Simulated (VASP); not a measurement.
Here is a VASP 6.6.1 calculation.

File INCAR:

```
PREC = Accurate
ENCUT = 600
EDIFF = 1E-6
ISMEAR = 0
SIGMA = 0.1
LREAL = False
LASPH = True
NELM = 120
ALGO = Normal
ISIF = 2
LWAVE = False
LCHARG = False
GGA = PE
NBANDS = 56
GGA_COMPAT = False
```

Contents of KPOINTS:

```
Automatic mesh
0
Gamma
  3 3 4
```

The input POSCAR:

```
BeZn2Se3
1.0
    6.6589208200      0.0000000000      0.0000000000
   -3.3294604100      5.7667945900      0.0000000000
    0.0000000000      0.0000000000      6.3192060700
Be Zn Se
2 4 6
Direct
    0.6666666700      0.3333333300      0.5005205600
    0.3333333300      0.6666666700      0.5005205600
    0.3333333300      0.3333333300      0.0005205600
    0.0000000000      0.6666666700      0.0005205600
    0.6666666700      0.0000000000      0.0005205600
    0.0000000000      0.0000000000      0.5005205600
    0.3333333300      0.3333333300      0.3744794400
    0.0000000000      0.6666666700      0.3744794400
    0.6666666700      0.0000000000      0.3744794400
    0.6666666700      0.3333333300      0.8744794400
    0.3333333300      0.6666666700      0.8744794400
    0.0000000000      0.0000000000      0.8744794400
```

Potentials or basis: VASP PAW PBE potentials, release 64 (Be, Zn, Se).

Launch:

```console
$ cat potpaw_PBE.64/Be/POTCAR potpaw_PBE.64/Zn/POTCAR potpaw_PBE.64/Se/POTCAR > POTCAR
$ mpirun -np 1 vasp_std > vasp.out
```

Q: Predict the pressure.

A: 5.5 GPa.

Q: Predict the largest force.

A: 1.827 eV/Å.

Q: Estimate the band gap on the k mesh.

A: 2.21 eV.

Forces on the atoms (eV/Å):
```
Be   0.000  0.000  0.025
Be   0.000  0.000  0.025
Zn   0.009  0.015 -0.018
Zn   0.009 -0.015 -0.018
Zn  -0.017  0.000 -0.018
Zn   0.000  0.000  0.104
Se   0.756  1.310  1.026
Se   0.756 -1.310  1.026
Se  -1.513  0.000  1.026
Se   0.000  0.000 -1.589
Se   0.000  0.000 -1.589
Se   0.000  0.000  0.003
```

Caveat: the cell stands under pressure; forces of over 1 eV/Å act on the atoms, so gaps and moduli don't describe the material at rest.

Run time: the PBE single point behind this (12 atoms in its input) took 5.7 min of wall time on one MPI rank of virtual AMD Turin. The host was shared with other jobs.
